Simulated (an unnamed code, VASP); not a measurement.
# CdHSBr: VASP beside the unnamed code

```xyz
8
Lattice="2.0165 3.4927 0.0000 -2.0165 3.4927 0.0000 0.0000 0.0000 11.3166" Properties=species:S:1:pos:R:3 pbc="T T T"
Cd   -0.0002    2.3286    0.0000
Cd   -0.0002    4.6568    5.6583
Br   -0.0002    2.3286    3.8137
Br   -0.0002    4.6568    9.4720
S     0.0000    0.0000    1.1317
S     0.0000    0.0000    6.7899
H     0.0000    0.0000    0.0000
H     0.0000    0.0000    5.6583
```

Alike in both runs: task single point; functional r2SCAN; k mesh 7 × 7 × 3; no spin polarisation.

|  | VASP | unnamed code |
| --- | --- | --- |
| version | VASP 6.6.1 | unnamed code |
| potentials or method | VASP PAW PBE potentials, release 64 (Cd, Br, S, H) | PAW plane waves |
| plane-wave cutoff (eV) | 550 | 500 |
| occupations | fermi-dirac, width 0.1 eV | fermi-dirac |
| valence electrons in the cell | 52 | 68 |

The unnamed code gave:

```
pressure (GPa)                                                : 10.6
traceless stress, the component that is largest in VASP (GPa) : 11.80
rms of the force components (eV/Å)                            : 3.968
```

Task: Estimate VASP's values.

Result: Pressure (GPa): 10.5; traceless stress, the component that is largest in VASP (GPa): 11.23; rms of the force components (eV/Å): 3.841.

VASP's potentials were made for PBE, not for r2SCAN. Atom by atom the forces differ by 0.128 eV/Å (rms over components). VASP's potentials hold 52 valence electrons a cell and the unnamed code's 68, so a difference there can come from the potentials and not from the codes. The unnamed code's warnings: structure snapped to symmetry.
